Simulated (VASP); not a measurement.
Wanted: the native input for a VASP 6.6.1 run.

```yaml
Task: single point
Functional: PBE
Potentials_or_basis: VASP PAW PBE potentials, release 64 (Mn_pv, H)
Cutoff: 500 eV
k_mesh: 3 × 3 × 5
Occupations: gaussian, width 0.15 eV
Spin: collinear spin, ferromagnetic start
Starting_moments: "[4.0, 0.0, 0.0, 0.0, 0.0] μB"
Dipole_correction: no
Further_INCAR_settings: ALGO = Normal; EDIFF = 1e-06; NBANDS = 20
```

The structure of MnH4 lies in POSCAR:

```
MnH4
1.0
    2.2214060927     -4.0803427002      0.0000000000
    2.2214060927      4.0803427002      0.0000000000
    0.0000000000      0.0000000000      2.5339611715
Mn H
1 4
Direct
    0.0000000000      0.0000000000      0.0000000000
    0.8599487777      0.1400512223      0.5000000000
    0.1400512223      0.8599487777      0.5000000000
    0.4038635504      0.4038635504      0.0000000000
    0.5961364496      0.5961364496      0.0000000000
```

The cell was generated, and may not be a known phase.

One way to write it, as run:

INCAR

```
SYSTEM = MnH4
  ALGO = Normal
  EDIFF = 1E-6
  ENCUT = 500
  GGA = PE
  GGA_COMPAT = .FALSE.
  ISIF = 2
  ISMEAR = 0
  ISPIN = 2
  LASPH = .TRUE.
  LCHARG = .TRUE.
  LELF = .TRUE.
  LMAXMIX = 4
  LORBIT = 11
  LREAL = .FALSE.
  LVHAR = .TRUE.
  LWAVE = .FALSE.
  MAGMOM = 4 0 0 0 0
  NBANDS = 20
  NELM = 200
  PREC = Accurate
  SIGMA = 0.15
```

KPOINTS

```
k-points
0
G
  3 3 5
  0 0 0
```

Potentials or basis: VASP PAW PBE potentials, release 64 (Mn_pv, H).

The run is started by

```sh
$ cat potpaw_PBE.64/Mn_pv/POTCAR potpaw_PBE.64/H/POTCAR > POTCAR
$ mpirun -np 1 vasp_std > vasp.out
```

It gave:

| Property | Result |
| --- | --- |
| Pressure | 0.1 GPa |
| Largest force | 0.051 eV/Å |
| Net moment | 2.80 μB per cell |
| Site moments | Mn +2.74; H -0.04, -0.00 (each value once) μB |
| Valence electrons inside the program's atomic spheres | Mn 11.72; H 0.57, 0.58 (each value once) |

Caveat: the k points lie up to 0.54 Å⁻¹ apart.

It took 42 s on 1 thread of Intel Xeon 8259CL (shared host), peak memory 0.15 GiB.
